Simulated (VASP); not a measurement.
# BiB (CsCl type) (Pm-3m) in VASP: single point with PBE

Aim: the single point of BiB (CsCl type) with PBE.

Program: VASP 6.6.1. These are calculated values, not measurements. Logs are shortened: lines on timing, memory, paths and dates and some standing lists are left out, and cuts for length are marked.

## (1) The cell of the first run

It takes space group Pm-3m (No. 221, cubic). The conventional cell has a = 2.619 Å, b = 2.619 Å, c = 2.619 Å, α = 90.00°, β = 90.00°, γ = 90.00°. Within 3.0 Å of B (site symmetry m-3m) lie 8 Bi at 2.27 Å and 6 B at 2.62 Å. Bi (site symmetry m-3m) has 8 B at 2.27 Å and 6 Bi at 2.62 Å within 3.0 Å.

## (2) Single point, PBE

INCAR reads:

```
ALGO     = Normal         # electronic algorithm
EDIFF    = 1E-7           # SCF threshold, eV
ENCUT    = 520            # plane-wave cutoff, eV
GGA      = PE             # functional
ISIF     = 2              # what is computed and relaxed
ISMEAR   = -1             # smearing method
LASPH    = True           # aspherical terms in the spheres
LCHARG   = True           # write CHGCAR
LELF     = True           # ELF
LREAL    = False          # projectors in reciprocal space
LVHAR    = True         
LWAVE    = False          # write WAVECAR
NBANDS   = 16             # bands
NELM     = 60             # most SCF steps
PREC     = Accurate       # precision mode
SIGMA    = 0.1            # smearing width, eV
```

KPOINTS reads:

```
k-points
0
Gamma
  16 16 16
```

POSCAR reads:

```
BiB
1.0
    2.6191588128      0.0000000000      0.0000000000
    0.0000000000      2.6191588128      0.0000000000
    0.0000000000      0.0000000000      2.6191588128
B Bi
1 1
Direct
    0.0000000000      0.0000000000      0.0000000000
    0.5000000000      0.5000000000      0.5000000000
```

Potentials or basis: VASP PAW PBE potentials, release 64 (B, Bi_d).

Started as:

```bash
cat potpaw_PBE.64/B/POTCAR potpaw_PBE.64/Bi_d/POTCAR > POTCAR
mpirun -np 1 vasp_std > vasp.out
```

OUTCAR:

```text
EDIFF = 1E-7
   ENCUT = 520
   GGA = PE
   ISIF = 2
   ISMEAR = -1
   LASPH = True
   LREAL = False
   NELM = 60
   PREC = Accurate

 ion  position               nearest neighbor table
   1  0.000  0.000  0.000-   2 2.27   2 2.27   2 2.27   2 2.27   2 2.27   2 2.27   2 2.27   2 2.27

   2  0.500  0.500  0.500-   1 2.27   1 2.27   1 2.27   1 2.27   1 2.27   1 2.27   1 2.27   1 2.27

  LATTYP: Found a simple cubic cell.
 ALAT       =     2.6191588128

  Lattice vectors:

 A1 = (   2.6191588128,   0.0000000000,   0.0000000000)
 A2 = (   0.0000000000,   2.6191588128,   0.0000000000)
 A3 = (   0.0000000000,   0.0000000000,   2.6191588128)

Analysis of symmetry for initial positions (statically):
=====================================================================
 Subroutine PRICEL returns:
 Original cell was already a primitive cell.

 Routine SETGRP: Setting up the symmetry group for a
 simple cubic supercell.

 Subroutine GETGRP returns: Found 48 space group operations
 (whereof 48 operations were pure point group operations)
 out of a pool of 48 trial point group operations.

The static configuration has the point symmetry O_h .

Analysis of symmetry for dynamics (positions and initial velocities):
=====================================================================
 Subroutine PRICEL returns:
 Original cell was already a primitive cell.

 Routine SETGRP: Setting up the symmetry group for a
 simple cubic supercell.

 Subroutine GETGRP returns: Found 48 space group operations
 (whereof 48 operations were pure point group operations)
 out of a pool of 48 trial point group operations.

The dynamic configuration has the point symmetry O_h .

 Subroutine INISYM returns: Found 48 space group operations
 (whereof 48 operations are pure point group operations),
 and found     1 'primitive' translations

----------------------------------------------------------------------------------------

                                     Primitive cell

  volume of cell :      17.9674

  direct lattice vectors                    reciprocal lattice vectors
     2.619158813  0.000000000  0.000000000     0.381801972  0.000000000  0.000000000
     0.000000000  2.619158813  0.000000000     0.000000000  0.381801972  0.000000000
     0.000000000  0.000000000  2.619158813     0.000000000  0.000000000  0.381801972

  length of vectors
     2.619158813  2.619158813  2.619158813     0.381801972  0.381801972  0.381801972

[... 79 lines left out ...]
   NELM   =     60;   NELMIN=  2; NELMDL= -5     # of ELM steps
   EDIFF  = 0.1E-06   stopping-criterion for ELM
   LREAL  =      F    real-space projection
   EDIFFG = 0.1E-05   stopping-criterion for IOM
   NSW    =      0    number of steps for IOM
   IBRION =     -1    ionic relax: 0-MD 1-quasi-New 2-CG
   NFREE  =      0    steps in history (QN), initial steepest desc. (CG)
   ISIF   =      2    stress and relaxation
   ISYM   =      2    0-nonsym 1-usesym 2-fastsym
   POTIM  = 0.5000    time-step for ionic-motion
   TEBEG  =    0.0;   TEEND  =   0.0 temperature during run
   PSTRESS=    0.0 pullay stress
   NELECT =      18.0000    total number of electrons
   NUPDOWN=      -1.0000    fix difference up-down
   EMIN   =  10.00;   EMAX   =-10.00  energy-range for DOS
   EFERMI =   0.00;   METHOD = LEGACY
   ISMEAR =    -1;   SIGMA  =   0.10  broadening in eV -4-tet -1-fermi 0-gaus
   EFERMI_NEDOS =   21; number of points for ismear=-14 and -15
   IALGO  =     38    algorithm
   IMIX   =      4    mixing-type and parameters
     AMIX     =   0.40;   BMIX     =  1.00
     AMIX_MAG =   1.60;   BMIX_MAG =  1.00
  volume/ion in A,a.u.               =       8.98        60.63
  Fermi-wavevector in a.u.,A,eV,Ry     =   1.638088  3.095537 36.508942  2.683332
  Thomas-Fermi vector in A             =   2.729119
   LORBIT       =      0    0 simple, 1 ext, 2 COOP (PROOUT), +10 PAW based schemes
   GGA     = PE    functional components
   LHFCALC =     F    Hartree Fock is set to
   AEXX    =    0.0000 exact exchange contribution
   IVDW    =     0    specifies the selected vdW correction
   LEPSILON=     F    determine dielectric tensor
   LRPA    =     F    only Hartree local field effects (RPA)
 non-spin polarized calculation
  energy-cutoff  :      520.00
  volume of cell :       17.97
 maximum number of plane-waves:       500
 NGX is ok and might be reduce to    20

 number of electron      17.9999996 magnetization

 Free energy of the ion-electron system (eV)
  ---------------------------------------------------
  ext. energy  EPLUGINS =         0.00000000
  ---------------------------------------------------
  free energy    TOTEN  =         1.70270103 eV

  energy without entropy =        1.72336848  energy(sigma->0) =        1.71303476

 E-fermi :  20.6786     XC(G=0): -14.8098

 val. band max:       20.6515158805   @ k =   0.4375   0.1250   0.0000
 cond. band min:      20.6956422360   @ k =   0.4375   0.1250   0.0625
 fundamental gap:      0.0441263555
 Fermi energy:        20.6785899923

 k-point     1 :       0.0000    0.0000    0.0000
  band No.  band energies     occupation
      1      -5.4850      2.00000
      2      -5.4850      2.00000
      3      -3.2582      2.00000
      4      -3.2582      2.00000
      5      -3.2582      2.00000
      6      -1.9904      2.00000
[... 433 lines left out ...]
      3      -4.1876      2.00000
      4      -3.9638      2.00000
      5      -3.2885      2.00000
      6       4.4975      2.00000
[... 8 lines left out ...]
     15      36.2705      0.00000
     16      40.3340      0.00000

 [... further k-points ...]

------------------------ aborting loop because EDIFF is reached ----------------------------------------

  FORCE on cell =-STRESS in cart. coord.  units (eV):
  Direction    XX          YY          ZZ          XY          YZ          ZX
  --------------------------------------------------------------------------------------
  -------------------------------------------------------------------------------------
  Total       32.5592436     32.5592436     32.5592436     -0.0000000      0.0000000     -0.0000000
  in kB     2903.3499888   2903.3499888   2903.3499888     -0.0000000      0.0000000     -0.0000000
  external PRESSURE =    2903.3499888 kB  Pullay stress =       0.0000000 kB

 VOLUME and BASIS-vectors are now :
 -----------------------------------------------------------------------------
  energy-cutoff  :      520.00
  volume of cell :       17.97
      direct lattice vectors                 reciprocal lattice vectors
     2.619158813  0.000000000  0.000000000     0.381801972  0.000000000  0.000000000
     0.000000000  2.619158813  0.000000000     0.000000000  0.381801972  0.000000000
     0.000000000  0.000000000  2.619158813     0.000000000  0.000000000  0.381801972

 POSITION                                       TOTAL-FORCE (eV/Angst)
 -----------------------------------------------------------------------------------
      0.00000      0.00000      0.00000         0.000000      0.000000      0.000000
      1.30958      1.30958      1.30958         0.000000      0.000000      0.000000
 -----------------------------------------------------------------------------------
    total drift:                               -0.000000      0.000000     -0.000000

  FREE ENERGIE OF THE ION-ELECTRON SYSTEM (eV)
  ---------------------------------------------------
  free  energy   TOTEN  =         1.7027010314 eV

  energy  without entropy=        1.7233684791  energy(sigma->0) =        1.71303476
```

OSZICAR:

```text
N       E                     dE             d eps       ncg     rms          rms(c)
DAV:   1     0.130491492296E+03    0.13049E+03   -0.10053E+04  5480   0.172E+03
DAV:   2     0.596818585879E+01   -0.12452E+03   -0.12006E+03  5872   0.368E+02
DAV:   3     0.399915087720E+00   -0.55683E+01   -0.54921E+01  6624   0.737E+01
DAV:   4     0.320728521667E+00   -0.79187E-01   -0.79168E-01  6696   0.870E+00
DAV:   5     0.318504957933E+00   -0.22236E-02   -0.22235E-02  7296   0.142E+00    0.516E+00
DAV:   6     0.151197247166E+01    0.11935E+01   -0.14745E+00  7192   0.196E+01    0.205E+00
DAV:   7     0.167813946393E+01    0.16617E+00   -0.38691E-01  7264   0.588E+00    0.771E-01
DAV:   8     0.170149204998E+01    0.23353E-01   -0.31485E-02  7000   0.276E+00    0.116E-01
DAV:   9     0.170258444857E+01    0.10924E-02   -0.42932E-03  7520   0.141E+00    0.552E-02
DAV:  10     0.170269503154E+01    0.11058E-03   -0.31224E-04  7456   0.186E-01    0.174E-02
DAV:  11     0.170269802420E+01    0.29927E-05   -0.39239E-05  7152   0.103E-01    0.693E-03
DAV:  12     0.170270112643E+01    0.31022E-05   -0.52447E-06  7080   0.386E-02    0.630E-04
DAV:  13     0.170270103135E+01   -0.95081E-07   -0.14363E-07  5928   0.306E-03
   1 F= 0.17027010E+01 E0= 0.17130348E+01  d E =-.206674E-01
```

stdout:

```text
POSCAR found type information on POSCAR B Bi
 POSCAR found :  2 types and       2 ions
 scaLAPACK will be used
 LDA part: xc-table for (Slater+PW92), standard interpolation
 POSCAR, INCAR and KPOINTS ok, starting setup
 FFT: planning ... GRIDC
 FFT: planning ... GRID_SOFT
 FFT: planning ... GRID
 WAVECAR not read
 entering main loop
```

It took 22 s on 1 thread of Intel Xeon 8481C, shared host; peak memory 0.16 GiB.

What came out:

```yaml
Free_energy: 1.7027 eV
Pressure: 290.3 GPa
Band_gap_on_the_k_mesh: zero (bands 9 and 10 overlap by 6.56 eV)
```

Caveat: the cell stands under pressure; spin-orbit coupling is left out, which moves the levels of the heavy elements.

The gap in the log of VASP goes by the Fermi energy; the results here count the filled bands.